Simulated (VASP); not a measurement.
# Dy2H (P-4m2) in VASP: further runs

Dy2H is run at these levels: PBE; tasks: single point.

All numbers are computed with VASP 6.6.1; they aren't measurements. Logs are shortened: lines on timing, memory, paths and dates and some standing lists are left out, and cuts for length are marked.

### 1 The cell of the first run

Symmetry: P-4m2, No. 115, tetragonal system. Conventional cell: a = 3.615 Å, b = 3.615 Å, c = 5.220 Å, α = 90.00°, β = 90.00°, γ = 90.00°. Dy (site symmetry 2mm) has 2 H at 2.18 Å within 2.9 Å. Within 2.9 Å of H (site symmetry -4m2) lie 4 Dy at 2.18 Å.

### 2 Single point, PBE

INCAR

```
PREC = Accurate ; ENCUT = 690
EDIFF = 1E-6 ; ISMEAR = 0
SIGMA = 0.1 ; LREAL = False
LASPH = True ; NELM = 300
ALGO = All ; ISIF = 2
LWAVE = False ; LCHARG = True
GGA = PE ; LVHAR = True
NBANDS = 28 ; GGA_COMPAT = False
LMAXMIX = 6 ; ISEARCH = 1
KPAR = 4
```

KPOINTS

```
regular mesh
0
Gamma
  10 10 8
```

POSCAR

```
Dy2H
1.0
    3.6145686507      0.0000000000      0.0000000000
    0.0000000000      3.6145686507      0.0000000000
    0.0000000000      0.0000000000      5.2201172025
Dy H
2 1
Direct
    0.0000000000      0.5000000000      0.7649529772
    0.5000000000      0.0000000000      0.2350470228
    0.0000000000      0.0000000000      0.0000000000
```

Potentials or basis: VASP PAW PBE potentials, release 64 (Dy, H).

On the command line:

```sh
> cat potpaw_PBE.64/Dy/POTCAR potpaw_PBE.64/H/POTCAR > POTCAR
> mpirun -np 4 vasp_std > vasp.out
```

OUTCAR:

```text
PREC = Accurate
   ENCUT = 690
   EDIFF = 1E-6
   ISMEAR = 0
   LREAL = False
   LASPH = True
   NELM = 300
   ISIF = 2
   GGA = PE

 ion  position               nearest neighbor table
   1  0.000  0.500  0.765-   3 2.18   3 2.18   2 3.54   2 3.54   2 3.54   2 3.54
   2  0.500  0.000  0.235-   3 2.18   3 2.18   1 3.54   1 3.54   1 3.54   1 3.54
   3  0.000  0.000  0.000-   1 2.18   2 2.18   1 2.18   2 2.18

  LATTYP: Found a simple tetragonal cell.
 ALAT       =     3.6145686507
 C/A-ratio  =     1.4441881472

  Lattice vectors:

 A1 = (   3.6145686507,   0.0000000000,   0.0000000000)
 A2 = (   0.0000000000,   3.6145686507,   0.0000000000)
 A3 = (   0.0000000000,   0.0000000000,   5.2201172025)

Analysis of symmetry for initial positions (statically):
=====================================================================
 Subroutine PRICEL returns:
 Original cell was already a primitive cell.

 Routine SETGRP: Setting up the symmetry group for a
 simple tetragonal supercell.

 Subroutine GETGRP returns: Found  8 space group operations
 (whereof  8 operations were pure point group operations)
 out of a pool of 16 trial point group operations.

The static configuration has the point symmetry D_2d.

Analysis of symmetry for dynamics (positions and initial velocities):
=====================================================================
 Subroutine PRICEL returns:
 Original cell was already a primitive cell.

 Routine SETGRP: Setting up the symmetry group for a
 simple tetragonal supercell.

 Subroutine GETGRP returns: Found  8 space group operations
 (whereof  8 operations were pure point group operations)
 out of a pool of 16 trial point group operations.

The dynamic configuration has the point symmetry D_2d.

 Subroutine INISYM returns: Found  8 space group operations
 (whereof  8 operations are pure point group operations),
 and found     1 'primitive' translations

----------------------------------------------------------------------------------------

                                     Primitive cell

  volume of cell :      68.2014

  direct lattice vectors                    reciprocal lattice vectors
     3.614568651  0.000000000  0.000000000     0.276658184  0.000000000  0.000000000
     0.000000000  3.614568651  0.000000000     0.000000000  0.276658184  0.000000000
     0.000000000  0.000000000  5.220117202     0.000000000  0.000000000  0.191566580

  length of vectors
     3.614568651  3.614568651  5.220117202     0.276658184  0.276658184  0.191566580

  position of ions in fractional coordinates (direct lattice)
     0.000000000  0.500000000  0.764952977
     0.500000000  0.000000000  0.235047023
     0.000000000  0.000000000  0.000000000

  ion indices of the primitive-cell ions
   primitive index   ion index
                 1           1
                 2           2
                 3           3

----------------------------------------------------------------------------------------

 KPOINTS: regular mesh

Automatic generation of k-mesh.
 Grid dimensions read from file:
 generate k-points for:   10   10    8

 Generating k-lattice:

  Cartesian coordinates                     Fractional coordinates (reciprocal lattice)
     0.027665818  0.000000000  0.000000000     0.100000000  0.000000000  0.000000000
     0.000000000  0.027665818  0.000000000     0.000000000  0.100000000  0.000000000
     0.000000000  0.000000000  0.023945823     0.000000000  0.000000000  0.125000000

  Length of vectors
     0.027665818  0.027665818  0.023945823

  Shift w.r.t. Gamma in fractional coordinates (k-lattice)
     0.000000000  0.000000000  0.000000000

 Subroutine IBZKPT returns following result:
 ===========================================

 Found    105 irreducible k-points:

 Following reciprocal coordinates:
            Coordinates               Weight
  0.000000  0.000000  0.000000      1.000000
  0.100000  0.000000  0.000000      4.000000
  0.200000  0.000000  0.000000      4.000000
  0.300000  0.000000  0.000000      4.000000
  0.400000  0.000000  0.000000      4.000000
  0.500000  0.000000  0.000000      2.000000
[... 16 lines left out ...]
  0.100000  0.000000  0.125000      8.000000
  0.200000  0.000000  0.125000      8.000000
 [... further k-points ...]
   k-points           NKPTS =    105   k-points in BZ     NKDIM =    105   number of bands    NBANDS=     28
   number of dos      NEDOS =    301   number of ions     NIONS =      3
   total plane-waves  NPLWV =  49152
   dimension x,y,z NGX =    32 NGY =   32 NGZ =   48
   dimension x,y,z NGXF=    64 NGYF=   64 NGZF=   96
   ions per type =               2   1
   NGX,Y,Z   is equivalent  to a cutoff of  14.72, 14.72, 15.29 a.u.
   NGXF,Y,Z  is equivalent  to a cutoff of  29.44, 29.44, 30.57 a.u.
 SYSTEM =  unknown system
   PREC   = accura    normal or accurate (medium, high low for compatibility)
   ISTART =      0    job   : 0-new  1-cont  2-samecut
   ICHARG =      2    charge: 1-file 2-atom 10-const
   ISPIN  =      1    spin polarized calculation?
   LNONCOLLINEAR =      F non collinear calculations
   LSORBIT =      F    spin-orbit coupling
   LASPH  =      T    aspherical Exc in radial PAW
   ENCUT  =  690.0 eV  50.71 Ry    7.12 a.u.   7.74  7.74 11.18*2*pi/ulx,y,z
   NELM   =    300;   NELMIN=  2; NELMDL= -5     # of ELM steps
   EDIFF  = 0.1E-05   stopping-criterion for ELM
   LREAL  =      F    real-space projection
   EDIFFG = 0.1E-04   stopping-criterion for IOM
   NSW    =      0    number of steps for IOM
   IBRION =     -1    ionic relax: 0-MD 1-quasi-New 2-CG
   NFREE  =      0    steps in history (QN), initial steepest desc. (CG)
   ISIF   =      2    stress and relaxation
   ISYM   =      2    0-nonsym 1-usesym 2-fastsym
   POTIM  = 0.5000    time-step for ionic-motion
   TEBEG  =    0.0;   TEEND  =   0.0 temperature during run
   PSTRESS=    0.0 pullay stress
   NELECT =      41.0000    total number of electrons
   NUPDOWN=      -1.0000    fix difference up-down
   EMIN   =  10.00;   EMAX   =-10.00  energy-range for DOS
   EFERMI =   0.00;   METHOD = LEGACY
   ISMEAR =     0;   SIGMA  =   0.10  broadening in eV -4-tet -1-fermi 0-gaus
   EFERMI_NEDOS =   21; number of points for ismear=-14 and -15
   IALGO  =     58    algorithm
   IMIX   =      4    mixing-type and parameters
     AMIX     =   0.40;   BMIX     =  1.00
     AMIX_MAG =   1.60;   BMIX_MAG =  1.00
  volume/ion in A,a.u.               =      22.73       153.42
  Fermi-wavevector in a.u.,A,eV,Ry     =   1.381672  2.610982 25.973771  1.909018
  Thomas-Fermi vector in A             =   2.506435
   LORBIT       =      0    0 simple, 1 ext, 2 COOP (PROOUT), +10 PAW based schemes
   GGA     = PE    functional components
   LHFCALC =     F    Hartree Fock is set to
   AEXX    =    0.0000 exact exchange contribution
   IVDW    =     0    specifies the selected vdW correction
   LEPSILON=     F    determine dielectric tensor
   LRPA    =     F    only Hartree local field effects (RPA)
 non-spin polarized calculation
 Gauss-broadening in eV      SIGMA  =   0.10
  energy-cutoff  :      690.00
  volume of cell :       68.20
 maximum number of plane-waves:      2830
 NGX is ok and might be reduce to    32

 number of electron      40.9999990 magnetization

 Free energy of the ion-electron system (eV)
  ---------------------------------------------------
  ext. energy  EPLUGINS =         0.00000000
  ---------------------------------------------------
  free energy    TOTEN  =       -12.35577533 eV

  energy without entropy =      -11.96980344  energy(sigma->0) =      -12.16278938

 E-fermi :   2.2828     XC(G=0):  -9.9128

 val. band max:        2.2841308154   @ k =   0.5000   0.0000   0.1250
 cond. band min:       2.2842003123   @ k =   0.4000   0.2000   0.1250
 fundamental gap:      0.0000694969
 Fermi energy:         2.2827843234

 k-point     1 :       0.0000    0.0000    0.0000
  band No.  band energies     occupation
      1     -42.7393      2.00000
      2     -42.6732      2.00000
      3     -19.3406      2.00000
      4     -18.9225      2.00000
      5     -18.9225      2.00000
      6     -18.7044      2.00000
[... 20 lines left out ...]
     27       4.9588      0.00000
     28       4.2932      0.00000

 k-point     2 :       0.1000    0.0000    0.0000
  band No.  band energies     occupation
      1     -42.7360      2.00000
      2     -42.6731      2.00000
      3     -19.3236      2.00000
      4     -18.9568      2.00000
      5     -18.9140      2.00000
      6     -18.7372      2.00000
[... 20 lines left out ...]
     27       4.8069      0.00000
     28       4.9400      0.00000

 k-point     3 :       0.2000    0.0000    0.0000
  band No.  band energies     occupation
      1     -42.7269      2.00000
      2     -42.6734      2.00000
      3     -19.2770      2.00000
      4     -19.0424      2.00000
      5     -18.8901      2.00000
      6     -18.8473      2.00000
[... 20 lines left out ...]
     27       5.3134      0.00000
     28       5.2424      0.00000

 k-point     4 :       0.3000    0.0000    0.0000
  band No.  band energies     occupation
      1     -42.7141      2.00000
      2     -42.6752      2.00000
      3     -19.2233      2.00000
      4     -19.1351      2.00000
      5     -18.9710      2.00000
      6     -18.8552      2.00000
[... 578 lines left out ...]
     27       4.7526      0.00000
     28       5.0562      0.00000

 k-point    23 :       0.1000    0.0000    0.1250
  band No.  band energies     occupation
      1     -42.7340      2.00000
      2     -42.6751      2.00000
      3     -19.3070      2.00000
      4     -18.9485      2.00000
      5     -18.9070      2.00000
      6     -18.7711      2.00000
[... 20 lines left out ...]
     27       4.6024      0.00000
     28       5.1046      0.00000

 k-point    24 :       0.2000    0.0000    0.1250
  band No.  band energies     occupation
      1     -42.7252      2.00000
      2     -42.6751      2.00000
      3     -19.2737      2.00000
      4     -19.0295      2.00000
      5     -18.8841      2.00000
      6     -18.8749      2.00000
[... 20 lines left out ...]
     27       5.2791      0.00000
     28       5.2696      0.00000

 [... further k-points ...]

------------------------ aborting loop because EDIFF is reached ----------------------------------------

  FORCE on cell =-STRESS in cart. coord.  units (eV):
  Direction    XX          YY          ZZ          XY          YZ          ZX
  --------------------------------------------------------------------------------------
  -------------------------------------------------------------------------------------
  Total        0.2412668      0.2412668     -0.0849440      0.0000000      0.0000000      0.0000000
  in kB        5.6678054      5.6678054     -1.9954930      0.0000000      0.0000000      0.0000000
  external PRESSURE =       3.1133726 kB  Pullay stress =       0.0000000 kB

 VOLUME and BASIS-vectors are now :
 -----------------------------------------------------------------------------
  energy-cutoff  :      690.00
  volume of cell :       68.20
      direct lattice vectors                 reciprocal lattice vectors
     3.614568651  0.000000000  0.000000000     0.276658184  0.000000000  0.000000000
     0.000000000  3.614568651  0.000000000     0.000000000  0.276658184  0.000000000
     0.000000000  0.000000000  5.220117202     0.000000000  0.000000000  0.191566580

 POSITION                                       TOTAL-FORCE (eV/Angst)
 -----------------------------------------------------------------------------------
      0.00000      1.80728      3.99314        -0.000000      0.000000     -0.120820
      1.80728      0.00000      1.22697         0.000000      0.000000      0.120820
      0.00000      0.00000      0.00000         0.000000      0.000000      0.000000
 -----------------------------------------------------------------------------------
    total drift:                                0.000000      0.000000      0.000000

  FREE ENERGIE OF THE ION-ELECTRON SYSTEM (eV)
  ---------------------------------------------------
  free  energy   TOTEN  =       -12.3557753286 eV

  energy  without entropy=      -11.9698030388  energy(sigma->0) =      -12.16278918
```

It took 8.9 min on 4 MPI ranks of AMD EPYC 7R43 (Zen 3), shared host; peak memory 0.65 GiB.

What came out:

```
Free energy            : -12.3558 eV
Pressure               : 0.3 GPa
Largest force          : 0.121 eV/Å
Band gap on the k mesh : zero (an odd number of electrons rules out a gap without spin polarisation)
```

Forces in eV/Å, atoms in the order of the input:
```
Dy   0.000  0.000 -0.121
Dy   0.000  0.000  0.121
H    0.000  0.000  0.000
```

Levels at points of the mesh, in eV from the Fermi level:
| k point | band 17 | band 18 | band 19 | band 20 | band 21 | band 22 | band 23 | band 24 | band 25 | band 26 |
| --- | --- | --- | --- | --- | --- | --- | --- | --- | --- | --- |
| (0.00, 0.00, 0.00) | -0.08 | -0.08 | -0.06 | -0.01 | -0.01 | 0.02 | 0.05 | 0.05 | 0.05 | 2.57 |
| (0.50, 0.00, 0.00) | -0.11 | -0.08 | -0.08 | -0.02 | 0.00 | 0.01 | 0.03 | 0.05 | 0.42 | 1.05 |
| (0.50, 0.50, 0.00) | -0.10 | -0.10 | -0.06 | -0.06 | 0.00 | 0.00 | 0.01 | 0.03 | 0.06 | 0.06 |
| (0.00, 0.00, 0.50) | -0.08 | -0.07 | -0.07 | -0.04 | -0.04 | -0.04 | 0.00 | 0.00 | 0.35 | 1.28 |
| (0.50, 0.00, 0.50) | -0.12 | -0.02 | 0.01 | 0.01 | 0.02 | 0.03 | 0.05 | 0.05 | 0.61 | 1.34 |
| (0.50, 0.50, 0.50) | -0.11 | -0.07 | -0.07 | -0.04 | 0.06 | 0.06 | 0.09 | 0.19 | 0.19 | 1.12 |

Caveat: spin-orbit coupling is left out, which moves the levels of the heavy elements; semilocal functionals describe open f shells poorly, which spoils levels, moments and volumes. Spin polarisation is off, so any magnetic state and its effect on volume and gap are missing.

(Part 1 of 2 ends here.)
